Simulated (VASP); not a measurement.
Write the native input for VASP 6.6.1 that does the following.

| Property | Result |
| --- | --- |
| Task | single point |
| Functional | PBE |
| Potentials or basis | VASP PAW PBE potentials, release 64 (Hf_pv, O) |
| Cutoff | 600 eV |
| k mesh | 10 × 10 × 10 |
| Occupations | fermi-dirac, width 0.02 eV |
| Spin | no spin polarisation |
| Dipole correction | no |
| Further INCAR settings | ALGO = Normal; EDIFF = 1e-06; NBANDS = 18 |

The structure of HfO2 lies in POSCAR:

```
HfO2
1.0
    0.0000000000      2.5744375797      2.5744375797
    2.5744375797      0.0000000000      2.5744375797
    2.5744375797      2.5744375797      0.0000000000
Hf O
1 2
Direct
    0.0000000000      0.0000000000      0.0000000000
    0.2500000000      0.2500000000      0.2500000000
    0.7500000000      0.7500000000      0.7500000000
```

These files were run (other wordings do the same):

INCAR

```
PREC = Accurate ; ENCUT = 600
EDIFF = 1E-6 ; ISMEAR = -1
SIGMA = 0.02 ; LREAL = False
LASPH = True ; NELM = 120
ALGO = Normal ; ISIF = 2
LWAVE = False ; LCHARG = False
GGA = PE ; NBANDS = 18
GGA_COMPAT = False
```

KPOINTS

```
Automatic mesh
0
Gamma
  10 10 10
```

Potentials or basis: VASP PAW PBE potentials, release 64 (Hf_pv, O).

Run with:

```console
$ cat potpaw_PBE.64/Hf_pv/POTCAR potpaw_PBE.64/O/POTCAR > POTCAR
$ mpirun -np 1 vasp_std > vasp.out
```

Results of the run:

The pressure is -10.5 GPa and the band gap on the k mesh is 3.68 eV.

Caveat: the cell stands under tension; spin-orbit coupling is left out, which moves the levels of the heavy elements.

Run time: 27 s on 1 thread of Intel Xeon 8481C, with other jobs on the host, peak memory 0.19 GiB.
